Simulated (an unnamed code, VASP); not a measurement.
Two plane-wave programs on Al2Cu

```xyz
6
Lattice="-2.9954 2.9954 2.4061 2.9954 -2.9954 2.4061 2.9954 2.9954 -2.4061" Properties=species:S:1:pos:R:3 pbc="T T T"
Al    0.9553    2.0401    2.4061
Al    0.9553    3.9507    0.0000
Al    2.0401   -0.9553    2.4061
Al    2.0401    0.9553    0.0000
Cu    0.0000    0.0000    1.2030
Cu    0.0000    0.0000    3.6091
```

Alike in both runs: functional r2SCAN; k mesh 10 × 10 × 10; occupations gaussian, width 0.1 eV; no spin polarisation.

The unnamed code relaxed the structure, and its values are those at the end. VASP's run is a single point on that final structure, the one shown.

```csv
,VASP,unnamed code
version,VASP 6.6.1,unnamed code
potentials or method,"VASP PAW PBE potentials, release 64 (Al, Cu)","scalar-relativistic, plane waves, PAW"
plane-wave cutoff (eV),520,500
valence electrons in the cell,34,50
```

VASP gave:

```
gap on the k mesh at the Fermi level (eV) : none
pressure (GPa)                            : -0.1
```

Task: Estimate the unnamed code's values.

Result: gap on the k mesh at the Fermi level (eV): none; pressure (GPa): 0.0.

VASP's potentials were made for PBE, not for r2SCAN. A gap of «none» marks a metal or a gap that the smearing closes. VASP's potentials hold 34 valence electrons a cell and the unnamed code's 50, so a difference there can come from the potentials and not from the codes.

Run times:

|  | unnamed code | VASP |
| --- | --- | --- |
| wall time | 220 s | not given |
| run on | 1 thread | 1 core |
| processor | Arm Neoverse V1 | AMD EPYC 9R45 (Zen 5) |
| launch command | `dft run input.yaml --threads 1 --pin off --max-ram 2560MiB --backend cpu --events-out ev --progress --plain --runs-dir out` | `mpirun -np 1 vasp_std > vasp.out` |

Each run was timed once on a shared host, so it is rough. The unnamed code's time covers its whole relaxation, of 5 steps. The unnamed code was a development build. These times show the scale of the cost.
